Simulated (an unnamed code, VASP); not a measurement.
TaNb2N3: VASP beside the unnamed code

```xyz
6
Lattice="2.7583 1.5925 3.0460 -2.7583 1.5925 3.0460 0.0000 -3.1850 3.0460" Properties=species:S:1:pos:R:3 pbc="T T T"
Ta    0.0000    0.0000    4.5689
Nb    0.0000    0.0000    6.9320
Nb    0.0000    0.0000    2.2059
N     0.0000   -1.5925    1.5230
N     1.3791    0.7962    1.5230
N    -1.3791    0.7962    1.5230
```

Alike in both runs: task relaxation of cell and atoms; functional PBE; k mesh 6 × 6 × 6; occupations gaussian, width 0.1 eV; no spin polarisation.

|  | VASP | unnamed code |
| --- | --- | --- |
| version | VASP 6.6.1 | unnamed code |
| potentials or method | VASP PAW PBE potentials, release 64 (Ta_pv, Nb_sv, N), cutoff 600 eV | scalar-relativistic, plane waves, PAW |
| valence electrons in the cell | 52 | 54 |

```tsv
	VASP	unnamed code	unnamed code less VASP
gap on the k mesh at the Fermi level, each at its own relaxed structure (eV)	none	none	-
relaxed volume (Å³/atom)	15.58	15.86	+0.280
relaxed length of the cell vector where the two differ most in proportion (Å)	5.123	5.209	+0.0853
```

A gap of «none» marks a metal or a gap that the smearing closes. VASP's potentials hold 52 valence electrons a cell and the unnamed code's 54, so a difference there can come from the potentials and not from the codes.

Neither program's run includes spin-orbit coupling. Noted on VASP's run: the volume moved by over 15 %.

Cost of the runs:

|  | VASP | unnamed code |
| --- | --- | --- |
| wall time | not given | 236 s |
| run on | 1 core | 1 thread |
| processor | Intel Xeon 6975P-C (Granite Rapids) | AMD EPYC (Zen 3) |
| launch command | `mpirun -np 1 vasp_std > vasp.out` | `dft run input.yaml --threads 1 --pin off --max-ram 2560MiB --backend cpu --events-out ev --progress --plain --runs-dir out` |

Each run was timed once on a host shared with other jobs, which can slow it. The unnamed code's time covers its whole relaxation, of 18 steps. The unnamed code was a development build. These times show the scale of the cost.
